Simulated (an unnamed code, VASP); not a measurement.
**Two plane-wave programs on Te3O2**

```xyz
5
Lattice="3.8899 2.2458 3.0990 -3.8899 2.2458 3.0990 0.0000 -4.4917 3.0990" Properties=species:S:1:pos:R:3 pbc="T T T"
Te   -1.9449    1.1229    1.5495
Te    0.0000   -2.2458    1.5495
Te    1.9449    1.1229    1.5495
O     0.0000    0.0000    7.6119
O     0.0000    0.0000    1.6850
```

Change from the starting cell: species swapped into the Br2Cl3 type (R-3m, No. 166).

Alike in both runs: task relaxation of cell and atoms; functional PBE; k mesh 3 × 3 × 3; occupations gaussian, width 0.1 eV; no spin polarisation.

|  | VASP | unnamed code |
| --- | --- | --- |
| version | VASP 6.6.1 | unnamed code |
| potentials or method | VASP PAW PBE potentials, release 64 (Te, O), cutoff 600 eV | scalar-relativistic, plane waves, PAW |
| valence electrons in the cell | 30 | 60 |

VASP gave:

```
gap on the k mesh at the Fermi level, each at its own relaxed structure (eV) : none
relaxed volume (Å³/atom)                                                     : 23.53
relaxed length of the cell vector where the two differ most in proportion (Å)              : 4.920
```

**Question.** What did the unnamed code give for the same quantities?

**Answer.** gap on the k mesh at the Fermi level, each at its own relaxed structure (eV): none; relaxed volume (Å³/atom): 23.78; relaxed length of the cell vector where the two differ most in proportion (Å): 4.937.

A gap of «none» marks a metal or a gap that the smearing closes. VASP's potentials hold 30 valence electrons a cell and the unnamed code's 60, so a difference there can come from the potentials and not from the codes.

The k mesh is coarse, so the values compare programs but aren't converged. Neither program's run includes spin-orbit coupling. Noted on VASP's run: the volume moved by over 15 %.

Cost of the runs:

|  | VASP | unnamed code |
| --- | --- | --- |
| wall time | not given | 24 s |
| run on | 1 core | 1 thread |
| processor | virtual AMD Turin | Arm Neoverse V1 |
| launch command | `mpirun -np 1 vasp_std > vasp.out` | `dft run input.yaml --threads 1 --pin off --max-ram 2560MiB --backend cpu --events-out ev --progress --plain --runs-dir out` |

Each run was timed once on a host shared with other jobs, which can slow it. The unnamed code's time covers its whole relaxation, of 9 steps. The unnamed code was a development build.
